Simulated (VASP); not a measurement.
Write the native input for VASP 6.6.1 that does the following.

| Item | Value |
| --- | --- |
| Task | single point |
| Functional | PBE |
| Potentials or basis | VASP PAW PBE potentials, release 64 (Dy_3, Mg, F), 4f in core |
| Cutoff | 600 eV |
| k mesh | 12 × 12 × 6 |
| Occupations | gaussian, width 0.1 eV |
| Spin | no spin polarisation |
| Dipole correction | no |
| Further INCAR settings | ALGO = Normal; EDIFF = 1e-06; NBANDS = 16 |

The structure of DyMgF lies in POSCAR:

```
DyMgF
1.0
    3.8414058774      0.0000000000      0.0000000000
   -1.9207029387      3.3267550760      0.0000000000
    0.0000000000      0.0000000000      5.7054797335
Dy Mg F
1 1 1
Direct
    0.6666666667      0.3333333333      0.5000000000
    0.0000000000      0.0000000000      0.0000000000
    0.3333333333      0.6666666667      0.5000000000
```

The cell was generated, and may not be a known phase.

One way to write it, as run:

INCAR

```
ALGO = Normal ; EDIFF = 1E-6
ENCUT = 600 ; GGA = PE
GGA_COMPAT = F ; ISIF = 2
ISMEAR = 0 ; LASPH = T
LCHARG = F ; LMAXMIX = 6
LREAL = F ; LWAVE = F
NBANDS = 16 ; NELM = 200
PREC = Accurate ; SIGMA = 0.1
```

KPOINTS

```
k-points
0
Gamma
  12 12 6
```

Potentials or basis: VASP PAW PBE potentials, release 64 (Dy_3, Mg, F), 4f in core.

The run is started by

```sh
$ cat potpaw_PBE.64/Dy_3/POTCAR potpaw_PBE.64/Mg/POTCAR potpaw_PBE.64/F/POTCAR > POTCAR
$ mpirun -np 1 vasp_std > vasp.out
```

Results of the run:

```json
{
  "Pressure": "0.5 GPa",
  "Band gap on the k mesh": "zero (bands 9 and 10 overlap by 0.94 eV)"
}
```

Caveat: spin-orbit coupling is left out, which moves the levels of the heavy elements; the 4f electrons are frozen in the core, so they carry no moment and show no levels; the run has no spin polarisation.

Run time: 72 s on 1 thread of Intel(R) Xeon(R) Platinum 8488C (Sapphire Rapids), with other jobs on the host, peak memory 0.3 GiB.
